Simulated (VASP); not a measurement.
Ga16HN16 (a cell with a defect): single point with PBE

The system is Ga16HN16 (a cell with a defect).

```
CELL_PARAMETERS angstrom
6.43724 0.00000 0.00000
-3.21862 5.57482 0.00000
0.00000 0.00000 10.48707
ATOMIC_POSITIONS crystal
Ga 0.33333 0.16667 0.24957
Ga 0.16667 0.33333 0.49957
Ga 0.33333 0.16667 0.74957
Ga 0.16667 0.33333 0.99957
Ga 0.33333 0.66667 0.24957
Ga 0.16667 0.83333 0.49957
Ga 0.33333 0.66667 0.74957
Ga 0.16667 0.83333 0.99957
Ga 0.83333 0.16667 0.24957
Ga 0.66667 0.33333 0.49957
Ga 0.83333 0.16667 0.74957
Ga 0.66667 0.33333 0.99957
Ga 0.83333 0.66667 0.24957
Ga 0.66667 0.83333 0.49957
Ga 0.83333 0.66667 0.74957
Ga 0.66667 0.83333 0.99957
N 0.33333 0.16667 0.43793
N 0.16667 0.33333 0.18793
N 0.33333 0.16667 0.93793
N 0.16667 0.33333 0.68793
N 0.33333 0.66667 0.43793
N 0.16667 0.83333 0.18793
N 0.33333 0.66667 0.93793
N 0.16667 0.83333 0.68793
N 0.83333 0.16667 0.43793
N 0.66667 0.33333 0.18793
N 0.83333 0.16667 0.93793
N 0.66667 0.33333 0.68793
N 0.83333 0.66667 0.43793
N 0.66667 0.83333 0.18793
N 0.83333 0.66667 0.93793
N 0.66667 0.83333 0.68793
H 0.00000 0.00000 0.09375
```

```
Program             : VASP 6.6.1
Task                : single point
Functional          : PBE
Potentials or basis : VASP PAW PBE potentials, release 64 (Ga_d, N, H)
Cutoff              : 520 eV
k mesh              : 1 × 1 × 1, shifted
Occupations         : gaussian, width 0.01 eV
Spin                : no spin polarisation
```

```
Largest force : 1.060 eV/Å
```

Forces on the atoms (eV/Å):
```
Ga   0.638  0.277  0.767
Ga  -0.062 -0.170  0.117
Ga  -0.041 -0.092 -0.475
Ga  -0.049  0.475 -0.798
Ga  -0.038  0.018  0.687
Ga  -0.186  0.101  0.132
Ga   0.014 -0.033 -0.417
Ga   0.330 -0.173 -0.754
Ga  -0.572  0.312  0.823
Ga  -0.048  0.022 -0.049
Ga   0.123 -0.071 -0.473
Ga  -0.037  0.019  0.052
Ga   0.081 -0.715  0.779
Ga   0.114  0.119  0.083
Ga   0.076  0.053 -0.504
Ga  -0.463 -0.201 -0.797
N   -0.015  0.003 -0.209
N    0.162 -0.507 -0.195
N    0.076  0.060  0.252
N    0.003  0.033  0.188
N   -0.052  0.055 -0.566
N   -0.473  0.283 -0.098
N    0.033 -0.021  0.495
N    0.015 -0.007  0.193
N    0.036 -0.016 -0.217
N    0.012  0.012 -0.129
N   -0.049  0.019  0.262
N    0.005  0.013  0.310
N   -0.005  0.036 -0.215
N    0.494  0.157 -0.246
N   -0.053 -0.078  0.244
N   -0.040 -0.012  0.203
H   -0.029  0.029  0.556
```

Levels at points of the mesh, in eV from the Fermi level:
```tsv
k point	band 141	band 142	band 143	band 144	band 145	band 146	band 147	band 148
(0.25, 0.25, 0.25)	-0.53	-0.51	-0.06	-0.05	0.82	4.51	5.22	5.32
```

Wall time 3.8 min on 1 thread of Intel Xeon 8259CL, with other jobs on the host, peak memory 0.45 GiB.

Caveat: the cell carries a net charge on a neutralising background, which shifts energy and pressure; the cell is charged against a uniform background, so pressure and absolute levels hang on convention.
